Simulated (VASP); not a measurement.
Cr, 4 atoms in the cell. Symmetry: Cmce, No. 64, orthorhombic system. The conventional cell has a = 4.020 Å, b = 6.814 Å, c = 4.026 Å, α = 90.00°, β = 90.00°, γ = 90.00°. Cr (site symmetry m) has 7 Cr at 2.17 to 2.49 Å within 2.9 Å. 

| Property | Result |
| --- | --- |
| Program | VASP 6.6.1 |
| Task | relaxation of cell and atoms |
| Functional | PBE |
| Potentials or basis | VASP PAW PBE potentials, release 64 (Cr_pv) |
| Cutoff | 600 eV |
| k mesh | 6 × 6 × 4 |
| Occupations | gaussian, width 0.1 eV |
| Spin | no spin polarisation |
| Dipole correction | no |
| Further INCAR settings | ALGO = Fast; EDIFF = 1e-06; IBRION = 2; EDIFFG = -0.04; NSW = 90; ISIF = 3 |

Potentials or basis: VASP PAW PBE potentials, release 64 (Cr_pv).

Launch:

```bash
$ cat potpaw_PBE.64/Cr_pv/POTCAR > POTCAR
$ mpirun -np 1 vasp_std > vasp.out
```

Hardware: 1 thread of Intel(R) Xeon(R) 6975P-C (Granite Rapids) (shared host).

Problem. Estimate the wall time of this run.

Solution. It took 14 min on 1 thread of Intel(R) Xeon(R) 6975P-C (Granite Rapids), on a shared host, peak memory 0.22 GiB. Counts: scf iterations 442, k points 39, ion steps 28.
